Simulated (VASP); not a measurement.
## Cu: single point with PBE

Cu:

```
CELL_PARAMETERS angstrom
-1.47326 1.47326 1.38198
1.47326 -1.47326 1.38198
2.94652 2.94652 0.00000
ATOMIC_POSITIONS crystal
Cu 0.03521 0.96479 0.00000
Cu 0.46479 0.53521 0.50000
```

This cell differs from its parent crystal: atoms displaced along a vibrational mode.

* Program: VASP 6.6.1
* Task: single point
* Functional: PBE
* Potentials or basis: VASP PAW PBE potentials, release 64 (Cu)
* Cutoff: 520 eV
* k mesh: 20 × 20 × 12
* Occupations: gaussian, width 0.15 eV
* Spin: no spin polarisation
* Dipole correction: no
* Further INCAR settings: ALGO = Fast; EDIFF = 1e-06; NBANDS = 18

The pressure is 1.3 GPa and the largest force is 0.046 eV/Å. The band gap on the k mesh is zero (bands 11 and 12 overlap by 6.16 eV).

Forces on the atoms (eV/Å):
```
Cu  -0.033  0.033  0.000
Cu   0.033 -0.033  0.000
```

Stress tensor (GPa, compression positive):
```
 1.76 -0.95  0.00
-0.95  1.76  0.00
 0.00  0.00  0.38
```

Levels at points of the mesh, in eV from the Fermi level:
| k point | band 9 | band 10 | band 11 | band 12 | band 13 | band 14 |
| --- | --- | --- | --- | --- | --- | --- |
| (0.00, 0.00, 0.00) | -2.07 | -1.93 | -1.46 | -0.85 | 3.82 | 18.69 |
| (0.50, 0.00, 0.00) | -1.78 | -1.70 | 0.18 | 0.74 | 8.12 | 8.44 |
| (0.50, 0.50, 0.00) | -1.51 | -1.41 | -0.37 | 3.50 | 7.69 | 7.80 |
| (0.00, 0.00, 0.50) | -2.16 | -2.16 | -1.90 | -1.90 | 12.58 | 12.58 |
| (0.50, 0.00, 0.50) | -1.44 | -1.44 | -0.25 | -0.25 | 4.46 | 4.46 |
| (0.50, 0.50, 0.50) | -1.46 | -1.46 | 2.42 | 2.42 | 5.09 | 5.09 |

Wall time 4 min on 1 thread of AMD EPYC 7R13 Processor (Zen 3), on a shared host, peak memory 0.33 GiB.

Caveat: the cell differs from its parent crystal (atoms displaced along a vibrational mode).
